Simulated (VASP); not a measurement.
A run of VASP 6.6.1 is set up as follows.

File INCAR:

```
SYSTEM = AlB2N3
PREC = Accurate
ENCUT = 600
EDIFF = 1E-6
ISMEAR = 0
SIGMA = 0.02
LREAL = .False.
LASPH = .True.
NELM = 120
ALGO = Normal
ISIF = 2
LWAVE = .False.
LCHARG = .False.
GGA = PE
NBANDS = 21
GGA_COMPAT = .False.
```

KPOINTS

```
Automatic mesh
0
Gamma
  14 14 14
  0 0 0
```

File POSCAR:

```
AlB2N3
1.0
   -1.3563854863      1.3563854863      5.4585606297
    1.3563854863     -1.3563854863      5.4585606297
    1.3563854863      1.3563854863     -5.4585606297
Al B N
1 2 3
Direct
    0.5000000000      0.5000000000      0.0000000000
    0.8198405495      0.8198405495      0.0000000000
    0.1801594505      0.1801594505      0.0000000000
    0.0000000000      0.0000000000      0.0000000000
    0.6800956728      0.6800956728      0.0000000000
    0.3199043272      0.3199043272      0.0000000000
```

Potentials or basis: VASP PAW PBE potentials, release 64 (Al, B, N).

Command:

```console
$ cat potpaw_PBE.64/Al/POTCAR potpaw_PBE.64/B/POTCAR potpaw_PBE.64/N/POTCAR > POTCAR
$ mpirun -np 1 vasp_std > vasp.out
```

**Question.** Predict the band gap on the k mesh.

**Answer.** 0.86 eV (least direct gap 2.35 eV).

**Question.** Estimate the largest force.

**Answer.** 0.035 eV/Å.

Forces in eV/Å, atoms in the order of the input:
```
Al   0.000  0.000  0.000
B    0.000  0.000  0.035
B    0.000  0.000 -0.035
N    0.000  0.000  0.000
N    0.000  0.000 -0.030
N    0.000  0.000  0.030
```

A k mesh can miss the band edges.

Cost: the PBE single point behind this (6 atoms in its input) took 13 min of wall time on one MPI rank of virtual AMD Turin. The host was shared with other jobs, which can slow a run.
